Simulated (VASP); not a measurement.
# Ti (Im-3m) in VASP: single point with LDA

Aim: the single point of Ti with LDA.

Program: VASP 6.6.1. These are calculated values, not measurements. Logs are shortened: lines on timing, memory, paths and dates and some standing lists are left out, and cuts for length are marked.

## 1. The cell of the first run

It takes space group Im-3m (No. 229, cubic). Conventional cell: a = 3.282 Å, b = 3.282 Å, c = 3.282 Å, α = 90.00°, β = 90.00°, γ = 90.00°. Ti (site symmetry m-3m) has 14 Ti at 2.84 to 3.28 Å within 3.7 Å.

This isn't the form of Ti at room conditions, which is hcp.

## 2. Single point, LDA

Contents of INCAR:

```
SYSTEM = Ti
ALGO = Normal
EDIFF = 1E-6
ENCUT = 500
GGA_COMPAT = .FALSE.
ISIF = 2
ISMEAR = -1
LASPH = .TRUE.
LCHARG = .FALSE.
LREAL = .FALSE.
LWAVE = .FALSE.
NBANDS = 12
NELM = 120
PREC = Accurate
SIGMA = 0.1
```

Contents of KPOINTS:

```
k-points
0
G
  17 17 17
  0 0 0
```

Contents of POSCAR:

```
Ti
1.0
   -1.6410000000      1.6410000000      1.6410000000
    1.6410000000     -1.6410000000      1.6410000000
    1.6410000000      1.6410000000     -1.6410000000
Ti
1
Direct
    0.0000000000      0.0000000000      0.0000000000
```

Potentials or basis: VASP PAW LDA potentials, release 64 (Ti_sv).

Started as:

```console
$ cat potpaw_LDA.64/Ti_sv/POTCAR > POTCAR
$ mpirun -np 1 vasp_std > vasp.out
```

OUTCAR:

```text
SYSTEM = Ti
   EDIFF = 1E-6
   ENCUT = 500
   ISIF = 2
   ISMEAR = -1
   LASPH = .TRUE.
   LREAL = .FALSE.
   NELM = 120
   PREC = Accurate

 ion  position               nearest neighbor table
   1  0.000  0.000  0.000-

  LATTYP: Found a body centered cubic cell.
 ALAT       =     3.2820000000

  Lattice vectors:

 A1 = (  -1.6410000000,   1.6410000000,   1.6410000000)
 A2 = (   1.6410000000,  -1.6410000000,   1.6410000000)
 A3 = (   1.6410000000,   1.6410000000,  -1.6410000000)

Analysis of symmetry for initial positions (statically):
=====================================================================
 Subroutine PRICEL returns:
 Original cell was already a primitive cell.

 Routine SETGRP: Setting up the symmetry group for a
 body centered cubic supercell.

 Subroutine GETGRP returns: Found 48 space group operations
 (whereof 48 operations were pure point group operations)
 out of a pool of 48 trial point group operations.

The static configuration has the point symmetry O_h .

Analysis of symmetry for dynamics (positions and initial velocities):
=====================================================================
 Subroutine PRICEL returns:
 Original cell was already a primitive cell.

 Routine SETGRP: Setting up the symmetry group for a
 body centered cubic supercell.

 Subroutine GETGRP returns: Found 48 space group operations
 (whereof 48 operations were pure point group operations)
 out of a pool of 48 trial point group operations.

The dynamic configuration has the point symmetry O_h .

 Subroutine INISYM returns: Found 48 space group operations
 (whereof 48 operations are pure point group operations),
 and found     1 'primitive' translations

----------------------------------------------------------------------------------------

                                     Primitive cell

  volume of cell :      17.6761

  direct lattice vectors                    reciprocal lattice vectors
    -1.641000000  1.641000000  1.641000000     0.000000000  0.304692261  0.304692261
     1.641000000 -1.641000000  1.641000000     0.304692261  0.000000000  0.304692261
     1.641000000  1.641000000 -1.641000000     0.304692261  0.304692261  0.000000000

  length of vectors
     2.842295375  2.842295375  2.842295375     0.430899928  0.430899928  0.430899928

  position of ions in fractional coordinates (direct lattice)
     0.000000000  0.000000000  0.000000000

  ion indices of the primitive-cell ions
   primitive index   ion index
                 1           1

[... 75 lines left out ...]
   IBRION =     -1    ionic relax: 0-MD 1-quasi-New 2-CG
   NFREE  =      0    steps in history (QN), initial steepest desc. (CG)
   ISIF   =      2    stress and relaxation
   ISYM   =      2    0-nonsym 1-usesym 2-fastsym
   POTIM  = 0.5000    time-step for ionic-motion
   TEBEG  =    0.0;   TEEND  =   0.0 temperature during run
   PSTRESS=    0.0 pullay stress
   NELECT =      12.0000    total number of electrons
   NUPDOWN=      -1.0000    fix difference up-down
   EMIN   =  10.00;   EMAX   =-10.00  energy-range for DOS
   EFERMI =   0.00;   METHOD = LEGACY
   ISMEAR =    -1;   SIGMA  =   0.10  broadening in eV -4-tet -1-fermi 0-gaus
   EFERMI_NEDOS =   21; number of points for ismear=-14 and -15
   IALGO  =     38    algorithm
   IMIX   =      4    mixing-type and parameters
     AMIX     =   0.40;   BMIX     =  1.00
     AMIX_MAG =   1.60;   BMIX_MAG =  1.00
  volume/ion in A,a.u.               =      17.68       119.28
  Fermi-wavevector in a.u.,A,eV,Ry     =   1.438821  2.718977 28.166848  2.070205
  Thomas-Fermi vector in A             =   2.557745
   LORBIT       =      0    0 simple, 1 ext, 2 COOP (PROOUT), +10 PAW based schemes
   GGA     = CA    functional components
   LHFCALC =     F    Hartree Fock is set to
   AEXX    =    0.0000 exact exchange contribution
   IVDW    =     0    specifies the selected vdW correction
   LEPSILON=     F    determine dielectric tensor
   LRPA    =     F    only Hartree local field effects (RPA)
 non-spin polarized calculation
  energy-cutoff  :      500.00
  volume of cell :       17.68
 maximum number of plane-waves:       466
 NGX is ok and might be reduce to    24

 number of electron      12.0000001 magnetization

 Free energy of the ion-electron system (eV)
  ---------------------------------------------------
  ext. energy  EPLUGINS =         0.00000000
  ---------------------------------------------------
  free energy    TOTEN  =        -8.43209682 eV

  energy without entropy =       -8.35352940  energy(sigma->0) =       -8.39281311

 E-fermi :   7.6627     XC(G=0): -11.6964

 val. band max:        7.6488801063   @ k =   0.2353   0.2353   0.0000
 cond. band min:       7.6695888020   @ k =  -0.2941  -0.4706   0.0588
 fundamental gap:      0.0207086957
 Fermi energy:         7.6627194854

 k-point     1 :       0.0000    0.0000    0.0000
  band No.  band energies     occupation
      1     -48.1988      2.00000
      2     -24.4454      2.00000
      3     -24.4454      2.00000
      4     -24.4454      2.00000
      5       1.8281      2.00000
      6       8.5973      0.00017
      7       8.5973      0.00017
      8       8.5973      0.00017
      9      10.3343      0.00000
     10      10.3343      0.00000
     11      25.0358      0.00000
     12      25.0358      0.00000
[... 331 lines left out ...]
 k-point    24 :       0.1765    0.1765    0.0000
  band No.  band energies     occupation
      1     -48.1113      2.00000
      2     -24.8639      2.00000
      3     -24.5819      2.00000
      4     -24.4879      2.00000
      5       4.4648      2.00000
      6       7.6305      1.15974
      7       7.8035      0.39321
      8       9.8953      0.00000
      9      10.6008      0.00000
     10      10.7920      0.00000
     11      21.0158      0.00000
     12      21.2460      0.00000

 [... further k-points ...]
[... 5 lines left out ...]
  --------------------------------------------------------------------------------------
  -------------------------------------------------------------------------------------
  Total       -1.1621264     -1.1621264     -1.1621264     -0.0000000     -0.0000000      0.0000000
  in kB     -105.3363333   -105.3363333   -105.3363333     -0.0000000     -0.0000000      0.0000000
  external PRESSURE =    -105.3363333 kB  Pullay stress =       0.0000000 kB

 VOLUME and BASIS-vectors are now :
 -----------------------------------------------------------------------------
  energy-cutoff  :      500.00
  volume of cell :       17.68
      direct lattice vectors                 reciprocal lattice vectors
    -1.641000000  1.641000000  1.641000000     0.000000000  0.304692261  0.304692261
     1.641000000 -1.641000000  1.641000000     0.304692261  0.000000000  0.304692261
     1.641000000  1.641000000 -1.641000000     0.304692261  0.304692261  0.000000000

 POSITION                                       TOTAL-FORCE (eV/Angst)
 -----------------------------------------------------------------------------------
      0.00000      0.00000      0.00000         0.000000     -0.000000      0.000000
 -----------------------------------------------------------------------------------
    total drift:                                0.000000      0.000000     -0.000000

  FREE ENERGIE OF THE ION-ELECTRON SYSTEM (eV)
  ---------------------------------------------------
  free  energy   TOTEN  =        -8.4320968155 eV

  energy  without entropy=       -8.3535293987  energy(sigma->0) =       -8.39281311
```

OSZICAR:

```text
N       E                     dE             d eps       ncg     rms          rms(c)
DAV:   1     0.848290736677E+02    0.84829E+02   -0.64576E+03  3968   0.116E+03
DAV:   2    -0.498021168887E+01   -0.89809E+02   -0.87330E+02  4044   0.291E+02
DAV:   3    -0.943706895617E+01   -0.44569E+01   -0.43945E+01  5588   0.644E+01
DAV:   4    -0.952504782879E+01   -0.87979E-01   -0.87854E-01  4456   0.805E+00
DAV:   5    -0.952703230191E+01   -0.19845E-02   -0.19844E-02  4708   0.107E+00    0.797E+00
DAV:   6    -0.843326780412E+01    0.10938E+01   -0.25806E+00  4260   0.222E+01    0.194E+00
DAV:   7    -0.842643029621E+01    0.68375E-02   -0.66130E-02  4628   0.246E+00    0.119E+00
DAV:   8    -0.843173766301E+01   -0.53074E-02   -0.33921E-02  4232   0.226E+00    0.102E-01
DAV:   9    -0.843206370470E+01   -0.32604E-03   -0.14336E-03  4764   0.387E-01    0.618E-02
DAV:  10    -0.843209563075E+01   -0.31926E-04   -0.27921E-04  4296   0.162E-01    0.179E-02
DAV:  11    -0.843209763838E+01   -0.20076E-05   -0.39586E-05  4348   0.870E-02    0.113E-02
DAV:  12    -0.843209681546E+01    0.82291E-06   -0.21978E-06  4432   0.162E-02
   1 F= -.84320968E+01 E0= -.83928131E+01  d E =-.785674E-01
```

It took 19 s on 1 thread of Intel Xeon 8481C, shared host; peak memory 0.15 GiB.

What came out:

| Quantity | Value |
| --- | --- |
| Free energy | -8.4321 eV |
| Pressure | -10.5 GPa |
| Band gap on the k mesh | zero (bands 6 and 7 overlap by 1.55 eV) |

Caveat: the cell stands under tension.

The gap in the log of VASP goes by the Fermi energy; the results here count the filled bands.